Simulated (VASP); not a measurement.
Input of a VASP 6.6.1 run:

Contents of INCAR:

```
SYSTEM = Co
PREC = Accurate
ENCUT = 600
EDIFF = 1E-6
ISMEAR = 1
SIGMA = 0.6
LREAL = .FALSE.
LASPH = .TRUE.
NELM = 120
ALGO = Normal
ISIF = 2
LWAVE = .FALSE.
LCHARG = .FALSE.
GGA = PE
NBANDS = 16
GGA_COMPAT = .FALSE.
```

Contents of KPOINTS:

```
regular mesh
0
G
  15 15 8
  0 0 0
```

POSCAR

```
Co
1.0
    2.4583936733      0.0000000000      0.0000000000
   -1.2291968366      2.1290313736      0.0000000000
    0.0000000000      0.0000000000      3.9606917934
Co
2
Direct
    0.3333333333      0.6666666667      0.2500000000
    0.6666666667      0.3333333333      0.7500000000
```

Potentials or basis: VASP PAW PBE potentials, release 64 (Co).

Run with:

```sh
$ cat potpaw_PBE.64/Co/POTCAR > POTCAR
$ mpirun -np 1 vasp_std > vasp.out
```

Problem. What does it give for the band gap on the k mesh?

Solution. Zero (band 9 reaches 11.23 eV, above the bottom of band 10 at 9.68 eV).

Problem. What does it give for the pressure?

Solution. -0.5 GPa.

Stress tensor (GPa, compression positive):
```
-0.25  0.00  0.00
 0.00 -0.25  0.00
 0.00  0.00 -1.02
```

Caveat: the run has no spin polarisation. Spin polarisation is off, so any magnetic state and its effect on volume and gap are missing.

Timing: the PBE single point behind this (2 atoms in its input) took 29 s on one MPI rank of AMD EPYC 9R45 (Zen 5). The host was shared with other jobs, which can slow a run.
